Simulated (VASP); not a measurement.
# BAs (F-43m) in VASP: single point with r2SCAN

Aim: the single point of BAs with r2SCAN.

All numbers are computed with VASP 6.6.1; they aren't measurements. Logs are shortened: lines on timing, memory, paths and dates and some standing lists are left out, and cuts for length are marked.

### Step 1. The cell of the first run

The structure is cubic, space group F-43m (No. 216). Conventional cell: a = 4.768 Å, b = 4.768 Å, c = 4.768 Å, α = 90.00°, β = 90.00°, γ = 90.00°. Within 2.7 Å of B (site symmetry -43m) lie 4 As at 2.06 Å. Within 2.7 Å of As (site symmetry -43m) lie 4 B at 2.06 Å.

### Step 2. Single point, r2SCAN

Input file POSCAR:

```
BAs
1.0
    0.0000000000      2.3838665788      2.3838665788
    2.3838665788      0.0000000000      2.3838665788
    2.3838665788      2.3838665788      0.0000000000
B As
1 1
Direct
    0.0000000000      0.0000000000      0.0000000000
    0.2500000000      0.2500000000      0.2500000000
```

Input file INCAR.step1:

```
PREC = Accurate ; ENCUT = 550
ISMEAR = 0 ; SIGMA = 0.02
LREAL = False ; LASPH = True
NELM = 120 ; NBANDS = 11
GGA = PE ; ALGO = Normal
EDIFF = 1E-5 ; LWAVE = True
LCHARG = False ; GGA_COMPAT = False
```

Input file INCAR.step2:

```
PREC = Accurate ; ENCUT = 550
EDIFF = 1E-6 ; ISMEAR = 0
SIGMA = 0.02 ; LREAL = False
LASPH = True ; NELM = 120
ALGO = Normal ; ISIF = 2
LWAVE = False ; LCHARG = True
METAGGA = R2SCAN ; LMIXTAU = True
LELF = True ; LVHAR = True
NBANDS = 11 ; ISTART = 1
GGA_COMPAT = False
```

Input file KPOINTS:

```
regular mesh
0
Gamma
  10 10 10
```

Potentials or basis: VASP PAW PBE potentials, release 64 (B, As).

Run with:

```
> cat potpaw_PBE.64/B/POTCAR potpaw_PBE.64/As/POTCAR > POTCAR
> cp INCAR.step1 INCAR
> mpirun -np 1 vasp_std > vasp.out
> cp INCAR.step2 INCAR
> mpirun -np 1 vasp_std > vasp.out
```

OUTCAR:

```text
PREC = Accurate
   ENCUT = 550
   EDIFF = 1E-6
   ISMEAR = 0
   LREAL = False
   LASPH = True
   NELM = 120
   ISIF = 2
   METAGGA = R2SCAN
   ISTART = 1

 ion  position               nearest neighbor table
   1  0.000  0.000  0.000-   2 2.06   2 2.06   2 2.06   2 2.06
   2  0.250  0.250  0.250-   1 2.06   1 2.06   1 2.06   1 2.06

  LATTYP: Found a face centered cubic cell.
 ALAT       =     4.7677331576

  Lattice vectors:

 A1 = (   0.0000000000,   2.3838665788,   2.3838665788)
 A2 = (   2.3838665788,   0.0000000000,   2.3838665788)
 A3 = (   2.3838665788,   2.3838665788,   0.0000000000)

Analysis of symmetry for initial positions (statically):
=====================================================================
 Subroutine PRICEL returns:
 Original cell was already a primitive cell.

 Routine SETGRP: Setting up the symmetry group for a
 face centered cubic supercell.

 Subroutine GETGRP returns: Found 24 space group operations
 (whereof 24 operations were pure point group operations)
 out of a pool of 48 trial point group operations.

The static configuration has the point symmetry T_d .

Analysis of symmetry for dynamics (positions and initial velocities):
=====================================================================
 Subroutine PRICEL returns:
 Original cell was already a primitive cell.

 Routine SETGRP: Setting up the symmetry group for a
 face centered cubic supercell.

 Subroutine GETGRP returns: Found 24 space group operations
 (whereof 24 operations were pure point group operations)
 out of a pool of 48 trial point group operations.

The dynamic configuration has the point symmetry T_d .

 Subroutine INISYM returns: Found 24 space group operations
 (whereof 24 operations are pure point group operations),
 and found     1 'primitive' translations

----------------------------------------------------------------------------------------

                                     Primitive cell

  volume of cell :      27.0942

  direct lattice vectors                    reciprocal lattice vectors
     0.000000000  2.383866579  2.383866579    -0.209743282  0.209743282  0.209743282
     2.383866579  0.000000000  2.383866579     0.209743282 -0.209743282  0.209743282
     2.383866579  2.383866579  0.000000000     0.209743282  0.209743282 -0.209743282

  length of vectors
     3.371296447  3.371296447  3.371296447     0.363286021  0.363286021  0.363286021

  position of ions in fractional coordinates (direct lattice)
     0.000000000  0.000000000  0.000000000
     0.250000000  0.250000000  0.250000000

  ion indices of the primitive-cell ions
   primitive index   ion index
                 1           1
                 2           2

----------------------------------------------------------------------------------------

 KPOINTS: regular mesh

Automatic generation of k-mesh.
 Grid dimensions read from file:
 generate k-points for:   10   10   10

 Generating k-lattice:

  Cartesian coordinates                     Fractional coordinates (reciprocal lattice)
    -0.020974328  0.020974328  0.020974328     0.100000000  0.000000000  0.000000000
     0.020974328 -0.020974328  0.020974328     0.000000000  0.100000000  0.000000000
     0.020974328  0.020974328 -0.020974328     0.000000000  0.000000000  0.100000000

  Length of vectors
     0.036328602  0.036328602  0.036328602

  Shift w.r.t. Gamma in fractional coordinates (k-lattice)
     0.000000000  0.000000000  0.000000000

 Subroutine IBZKPT returns following result:
 ===========================================

 Found     47 irreducible k-points:

 Following reciprocal coordinates:
            Coordinates               Weight
  0.000000  0.000000  0.000000      1.000000
  0.100000  0.000000  0.000000      8.000000
  0.200000  0.000000  0.000000      8.000000
  0.300000  0.000000  0.000000      8.000000
  0.400000  0.000000  0.000000      8.000000
  0.500000  0.000000  0.000000      4.000000
[... 16 lines left out ...]
  0.300000  0.300000  0.000000      6.000000
  0.400000  0.300000  0.000000     24.000000
 [... further k-points ...]
   k-points           NKPTS =     47   k-points in BZ     NKDIM =     47   number of bands    NBANDS=     11
   number of dos      NEDOS =    301   number of ions     NIONS =      2
   total plane-waves  NPLWV =  21952
   dimension x,y,z NGX =    28 NGY =   28 NGZ =   28
   dimension x,y,z NGXF=    56 NGYF=   56 NGZF=   56
   ions per type =               1   1
   NGX,Y,Z   is equivalent  to a cutoff of  13.81, 13.81, 13.81 a.u.
   NGXF,Y,Z  is equivalent  to a cutoff of  27.61, 27.61, 27.61 a.u.
 SYSTEM =  unknown system
   PREC   = accura    normal or accurate (medium, high low for compatibility)
   ISTART =      1    job   : 0-new  1-cont  2-samecut
   ICHARG =      0    charge: 1-file 2-atom 10-const
   ISPIN  =      1    spin polarized calculation?
   LNONCOLLINEAR =      F non collinear calculations
   LSORBIT =      F    spin-orbit coupling
   LASPH  =      T    aspherical Exc in radial PAW
   ENCUT  =  550.0 eV  40.42 Ry    6.36 a.u.   6.45  6.45  6.45*2*pi/ulx,y,z
   NELM   =    120;   NELMIN=  2; NELMDL=  0     # of ELM steps
   EDIFF  = 0.1E-05   stopping-criterion for ELM
   LREAL  =      F    real-space projection
   EDIFFG = 0.1E-04   stopping-criterion for IOM
   NSW    =      0    number of steps for IOM
   IBRION =     -1    ionic relax: 0-MD 1-quasi-New 2-CG
   NFREE  =      0    steps in history (QN), initial steepest desc. (CG)
   ISIF   =      2    stress and relaxation
   ISYM   =      2    0-nonsym 1-usesym 2-fastsym
   POTIM  = 0.5000    time-step for ionic-motion
   TEBEG  =    0.0;   TEEND  =   0.0 temperature during run
   PSTRESS=    0.0 pullay stress
   NELECT =       8.0000    total number of electrons
   NUPDOWN=      -1.0000    fix difference up-down
   EMIN   =  10.00;   EMAX   =-10.00  energy-range for DOS
   EFERMI =   0.00;   METHOD = LEGACY
   ISMEAR =     0;   SIGMA  =   0.02  broadening in eV -4-tet -1-fermi 0-gaus
   EFERMI_NEDOS =   21; number of points for ismear=-14 and -15
   IALGO  =     38    algorithm
   IMIX   =      4    mixing-type and parameters
     AMIX     =   0.40;   BMIX     =  1.00
     AMIX_MAG =   1.60;   BMIX_MAG =  1.00
  volume/ion in A,a.u.               =      13.55        91.42
  Fermi-wavevector in a.u.,A,eV,Ry     =   1.090133  2.060053 16.169032  1.188390
  Thomas-Fermi vector in A             =   2.226351
   LORBIT       =      0    0 simple, 1 ext, 2 COOP (PROOUT), +10 PAW based schemes
   METAGGA = R2SCAN    functional components
   LHFCALC =     F    Hartree Fock is set to
   AEXX    =    0.0000 exact exchange contribution
   IVDW    =     0    specifies the selected vdW correction
   LEPSILON=     F    determine dielectric tensor
   LRPA    =     F    only Hartree local field effects (RPA)
 non-spin polarized calculation
 Gauss-broadening in eV      SIGMA  =   0.02
  energy-cutoff  :      550.00
  volume of cell :       27.09
 maximum number of plane-waves:       821
 NGX is ok and might be reduce to    28

 number of electron       8.0000000 magnetization

 Free energy of the ion-electron system (eV)
  ---------------------------------------------------
  ext. energy  EPLUGINS =         0.00000000
  ---------------------------------------------------
  free energy    TOTEN  =       -22.25494431 eV

  energy without entropy =      -22.25494431  energy(sigma->0) =      -22.25494431

 E-fermi :   6.1893     XC(G=0): -11.1597

 val. band max:        6.0888077279   @ k =   0.0000   0.0000   0.0000
 cond. band min:       7.4529379255   @ k =   0.4000   0.4000   0.0000
 fundamental gap:      1.3641301976
 Fermi energy:         6.1893004066

 k-point     1 :       0.0000    0.0000    0.0000
  band No.  band energies     occupation
      1     -10.1248      2.00000
      2       6.0888      2.00000
      3       6.0888      2.00000
      4       6.0888      2.00000
      5       9.5408      0.00000
      6       9.5408      0.00000
      7       9.5408      0.00000
      8      11.3196      0.00000
      9      16.4998      0.00000
     10      19.5522      0.00000
     11      19.5522      0.00000

 k-point     2 :       0.1000    0.0000    0.0000
  band No.  band energies     occupation
      1      -9.9514      2.00000
      2       4.6150      2.00000
      3       5.7648      2.00000
      4       5.7648      2.00000
      5       9.7869      0.00000
      6       9.9679      0.00000
      7       9.9679      0.00000
      8      12.1838      0.00000
      9      17.1588      0.00000
     10      18.5277      0.00000
     11      18.5277      0.00000

 k-point     3 :       0.2000    0.0000    0.0000
  band No.  band energies     occupation
      1      -9.4397      2.00000
      2       2.1196      2.00000
      3       5.1497      2.00000
      4       5.1497      2.00000
      5       9.6196      0.00000
      6      10.7368      0.00000
      7      10.7368      0.00000
      8      13.9029      0.00000
      9      17.7994      0.00000
     10      17.7994      0.00000
     11      18.1553      0.00000

 k-point     4 :       0.3000    0.0000    0.0000
  band No.  band energies     occupation
      1      -8.6272      2.00000
      2      -0.2991      2.00000
      3       4.6066      2.00000
      4       4.6066      2.00000
      5       9.3504      0.00000
      6      11.1662      0.00000
      7      11.1662      0.00000
      8      15.2633      0.00000
      9      18.2494      0.00000
     10      18.2958      0.00000
     11      18.2958      0.00000
[... 239 lines left out ...]
 k-point    22 :      -0.2000    0.2000    0.0000
  band No.  band energies     occupation
      1      -8.3478      2.00000
      2       0.3053      2.00000
      3       1.7890      2.00000
      4       4.7033      2.00000
      5      10.3706      0.00000
      6      11.5109      0.00000
      7      12.5204      0.00000
      8      13.6799      0.00000
      9      16.4728      0.00000
     10      19.5552      0.00000
     11      21.2662      0.00000

 k-point    23 :       0.3000    0.3000    0.0000
  band No.  band energies     occupation
      1      -8.0962      2.00000
      2       0.5714      2.00000
      3       2.6960      2.00000
      4       2.6960      2.00000
      5       7.6720      0.00000
      6      10.0803      0.00000
      7      15.1168      0.00000
      8      15.1168      0.00000
      9      17.9483      0.00000
     10      21.8273      0.00000
     11      22.1809      0.00000

 k-point    24 :       0.4000    0.3000    0.0000
  band No.  band energies     occupation
      1      -7.3207      2.00000
      2      -0.7577      2.00000
      3       1.8791      2.00000
      4       2.3812      2.00000
      5       7.9918      0.00000
      6       9.8015      0.00000
      7      15.5483      0.00000
      8      15.7733      0.00000
      9      19.0989      0.00000
     10      22.7111      0.00000
     11      22.9434      0.00000

 [... further k-points ...]

------------------------ aborting loop because EDIFF is reached ----------------------------------------

  FORCE on cell =-STRESS in cart. coord.  units (eV):
  Direction    XX          YY          ZZ          XY          YZ          ZX
  --------------------------------------------------------------------------------------
  -------------------------------------------------------------------------------------
  Total        0.2911544      0.2911544      0.2911544      0.0000000      0.0000000     -0.0000000
  in kB       17.2170273     17.2170273     17.2170273      0.0000000      0.0000000     -0.0000000
  external PRESSURE =      17.2170273 kB  Pullay stress =       0.0000000 kB

 VOLUME and BASIS-vectors are now :
 -----------------------------------------------------------------------------
  energy-cutoff  :      550.00
  volume of cell :       27.09
      direct lattice vectors                 reciprocal lattice vectors
     0.000000000  2.383866579  2.383866579    -0.209743282  0.209743282  0.209743282
     2.383866579  0.000000000  2.383866579     0.209743282 -0.209743282  0.209743282
     2.383866579  2.383866579  0.000000000     0.209743282  0.209743282 -0.209743282

 POSITION                                       TOTAL-FORCE (eV/Angst)
 -----------------------------------------------------------------------------------
      0.00000      0.00000      0.00000         0.000000      0.000000      0.000000
      1.19193      1.19193      1.19193        -0.000000     -0.000000     -0.000000
 -----------------------------------------------------------------------------------
    total drift:                               -0.000000     -0.000000     -0.000000

  FREE ENERGIE OF THE ION-ELECTRON SYSTEM (eV)
  ---------------------------------------------------
  free  energy   TOTEN  =       -22.2549443085 eV

  energy  without entropy=      -22.2549443085  energy(sigma->0) =      -22.25494431
```

It took 68 s on 1 thread of Intel Xeon 8481C, shared host; peak memory 0.17 GiB.

What came out:

```yaml
Free_energy: -22.2549 eV
Pressure: 1.7 GPa
Band_gap_on_the_k_mesh: 1.36 eV (least direct gap 3.45 eV)
```

Caveat: the PAW data sets were made with another functional, which shifts forces and pressure a little. A k mesh can miss the band edges.
